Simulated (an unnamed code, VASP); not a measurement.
# One calculation of WC, two programs

```
W C
1.0
     0.00000    2.18172    2.18172
     2.19268   -0.01096    2.19268
     2.19268    2.19268   -0.01096
W C
1 1
Direct
  0.00000 0.00000 0.00000
  0.50000 0.50000 0.50000
```

Change from the starting cell: strain -0.0100 x Voigt [0, 0, 0, 1, 0, 0], atoms carried along.

Alike in both runs: task single point; functional r2SCAN; k mesh 18 × 18 × 18; occupations gaussian, width 0.15 eV; no spin polarisation.

|  | VASP | unnamed code |
| --- | --- | --- |
| version | VASP 6.6.1 | unnamed code |
| potentials or method | VASP PAW PBE potentials, release 64 (W_sv, C) | scalar-relativistic, plane waves, PAW |
| plane-wave cutoff (eV) | 520 | 500 |
| valence electrons in the cell | 18 | 18 |

The unnamed code gave:

- gap on the k mesh at the Fermi level (eV): none
- pressure (GPa): -5.2
- traceless stress, the component that is largest in VASP (GPa): 1.54

Question: Which values does VASP return?

Answer: gap on the k mesh at the Fermi level (eV): none; pressure (GPa): -3.6; traceless stress, the component that is largest in VASP (GPa): 1.54.

VASP's potentials were made for PBE, not for r2SCAN. A gap of «none» marks a metal or a gap that the smearing closes. The functional is the same, so the differences come from potentials, cutoffs and numerics.

Spin-orbit coupling is off throughout.

How long it took:

- unnamed code: 39 s of wall time on 1 thread of an Intel Xeon at 2.7 GHz, started by `dft run input.yaml --threads 1 --pin off --max-ram 2560MiB --backend cpu --events-out ev --progress --plain --runs-dir out`.

Each run was timed once on a host shared with other jobs, which can slow it. A time includes anything else that the run computed. The unnamed code was a development build.
